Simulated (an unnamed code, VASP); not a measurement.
# Si4Ni2Cl: VASP beside the unnamed code

File INCAR:

```
PREC = Accurate
ENCUT = 520
EDIFF = 1E-6
ISMEAR = 0
SIGMA = 0.1
LREAL = F
LASPH = T
NELM = 100
ALGO = Fast
ISIF = 2
LWAVE = F
LCHARG = T
LDIPOL = T
IDIPOL = 3
DIPOL = 0.5 0.5 0.322
GGA = PE
IVDW = 12
LELF = T
LVHAR = T
LVACPOTAV = T
NBANDS = 30
```

KPOINTS

```
regular mesh
0
Gamma
  9 9 1
```

The input POSCAR:

```
Si4Ni2Cl
1.0
    3.8050033461      0.0000000000      0.0000000000
   -1.9025016731      3.2952295592      0.0000000000
    0.0000000000      0.0000000000     21.9577178808
Si Ni Cl
4 2 1
Direct
    0.0000000000      0.0000000000      0.1821682937
    0.3333333333      0.6666666667      0.2529127180
    0.6666666667      0.3333333333      0.3239192411
    0.0000000000      0.0000000000      0.3897362161
    0.6666666667      0.3333333333      0.2175405058
    0.3333333333      0.6666666667      0.3579573807
    0.0000000000      0.3333333333      0.5309166437
```

Input for the unnamed code:

```yaml
crystal:
  lattice:
    - [3.80500335, 0.0, 0.0]
    - [-1.902501675, 3.2952295626, 0.0]
    - [0.0, 0.0, 21.957717938]
  atoms:
    - { symbol: Si, position: [0.0, 0.0, 0.1821682932] }
    - { symbol: Ni, position: [0.6666666667, 0.3333333333, 0.2175405053] }
    - { symbol: Si, position: [0.3333333333, 0.6666666667, 0.2529127174] }
    - { symbol: Si, position: [0.6666666667, 0.3333333333, 0.3239192436] }
    - { symbol: Ni, position: [0.3333333333, 0.6666666667, 0.3579573843] }
    - { symbol: Si, position: [0.0, 0.0, 0.3897362177] }
    - { symbol: Cl, position: [0.0, 0.3333333333, 0.5309166449] }
basis:
  ecutwfc: 420
kpoints:
  mp_grid: { grid: [9, 9, 1] }
hamiltonian:
  xc: pbe
  pseudopotentials: { kind: paw, paw: { folder: soft_1 } }
  dispersion: d3bj
scf:
  occupations: { method: gaussian, width: 0.1 }
output:
  forces: true
  eigenvalues: true
efield:
  axis: 3
  dipole_correction: true
  ramp_width: 0.04
```

Alike in both runs: task single point; functional PBE; dispersion D3(BJ); k mesh 9 × 9 × 1; occupations gaussian, width 0.1 eV; no spin polarisation.

```csv
,VASP,unnamed code
version,VASP 6.6.1,unnamed code
potentials or method,"VASP PAW PBE potentials, release 64 (Si, Ni, Cl)","scalar-relativistic, plane waves, PAW"
plane-wave cutoff (eV),520,420
valence electrons in the cell,43,59
```

VASP gave:

```
gap on the k mesh at the Fermi level (eV)  : none
rms of the force components (eV/Å)         : 0.402
work function, face that differs most (eV) : 4.48
```

Q: What did the unnamed code give for the same quantities?

A: gap on the k mesh at the Fermi level (eV): none; rms of the force components (eV/Å): 0.403; work function, face that differs most (eV): 4.47.

A gap of «none» marks a metal or a gap that the smearing closes. VASP's potentials hold 43 valence electrons a cell and the unnamed code's 59, so a difference there can come from the potentials and not from the codes.

Time and hardware:

|  | VASP | unnamed code |
| --- | --- | --- |
| wall time | not given | 52 s |
| run on | 1 core | 1 thread |
| processor | virtual AMD Turin | Arm Neoverse V1 |
| launch command | `mpirun -np 1 vasp_std > vasp.out` | `dft run input.yaml --threads 1 --pin off --max-ram 3072MiB --backend cpu --events-out ev --progress --plain --runs-dir out` |

Each time is that of a single run on a shared host, so it is rough. A time includes anything else that the run computed. The unnamed code was a development build.
